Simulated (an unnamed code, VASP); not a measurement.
## AlGa3N4: VASP beside the unnamed code

Contents of INCAR:

```
SYSTEM = AlGa3N4
PREC = Accurate ; ENCUT = 520
EDIFF = 1E-6 ; ISMEAR = 0
SIGMA = 0.02 ; LREAL = .False.
LASPH = .True. ; NELM = 80
ALGO = Normal ; ISIF = 2
LWAVE = .False. ; LCHARG = .False.
GGA = PS ; IBRION = 2
NSW = 60 ; EDIFFG = -0.01
KPAR = 4
```

The input KPOINTS:

```
regular mesh
0
Gamma
  6 8 6
  0 0 0
```

POSCAR

```
AlGa3N4
1.0
    5.1455897724      0.0000000000      0.0000000000
    0.0000000000      3.1670776200      0.0000000000
   -0.0037175149      0.0000000000      5.4836534091
Al Ga N
1 3 4
Direct
    0.0005010800      0.5000000000      0.6673044000
    0.4991393100      0.5000000000      0.3351465300
    0.4991348800      0.0000000000      0.8313261600
    0.9999082200      0.0000000000      0.1662408900
    0.1192384400      0.5000000000      0.3412971500
    0.1168290500      0.0000000000      0.8252645200
    0.6202470100      0.0000000000      0.1661509300
    0.6326020200      0.5000000000      0.6672704200
```

Input for the unnamed code:

```yaml
crystal:
  lattice:
    - [5.1455897724, 0.0, 0.0]
    - [0.0, 3.16707762, 0.0]
    - [-0.0037175149, 0.0, 5.4836534091]
  atoms:
    - { symbol: Al, position: [0.00050108, 0.5, 0.6673044] }
    - { symbol: Ga, position: [0.49913931, 0.5, 0.33514653] }
    - { symbol: Ga, position: [0.49913488, 0.0, 0.83132616] }
    - { symbol: Ga, position: [0.99990822, 0.0, 0.16624089] }
    - { symbol: "N", position: [0.11923844, 0.5, 0.34129715] }
    - { symbol: "N", position: [0.11682905, 0.0, 0.82526452] }
    - { symbol: "N", position: [0.62024701, 0.0, 0.16615093] }
    - { symbol: "N", position: [0.63260202, 0.5, 0.66727042] }
basis:
  ecutwfc: 420
kpoints:
  mp_grid: { grid: [6, 8, 6] }
hamiltonian:
  xc: pbesol
scf:
  occupations: { method: gaussian, width: 0.02 }
output:
  forces: true
  stress: true
  eigenvalues: true
relax:
  adjacent_minimum: "off"
  f_tol: 0.01
  max_steps: 40
```

Alike in both runs: task relaxation of the atoms; functional PBEsol; k mesh 6 × 8 × 6; occupations gaussian, width 0.02 eV; no spin polarisation.

|  | VASP | unnamed code |
| --- | --- | --- |
| version | VASP 6.6.1 | unnamed code |
| potentials or method | VASP PAW PBE potentials, release 64 (Al, Ga_d, N) | scalar-relativistic, plane waves, PAW |
| plane-wave cutoff (eV) | 520 | 420 |
| valence electrons in the cell | 62 | 62 |

```csv
,VASP,unnamed code,unnamed code less VASP
"gap on the k mesh at the Fermi level, each at its own relaxed structure (eV)",2.36,2.34,-0.019
```

VASP's potentials were made for PBE, not for PBEsol. The unnamed code's warnings: stress scf threshold loose.

Run times:

|  | VASP | unnamed code |
| --- | --- | --- |
| wall time | not given | 18 s |
| run on | 4 cores (one MPI rank each) | 2 threads |
| processor | Intel Xeon Platinum 8259CL (Skylake/Cascade Lake) | AMD EPYC 9R45 (Zen 5) |
| launch command | `mpirun -np 4 vasp_std > vasp.out` | `dft run input.yaml --threads 2 --pin off --max-ram 5120MiB --backend cpu --events-out ev --progress --plain --runs-dir out` |

Each run was timed once on a host shared with other jobs, which can slow it. The unnamed code's time covers its whole relaxation, of 4 steps. The unnamed code was a development build. These times show the scale of the cost.
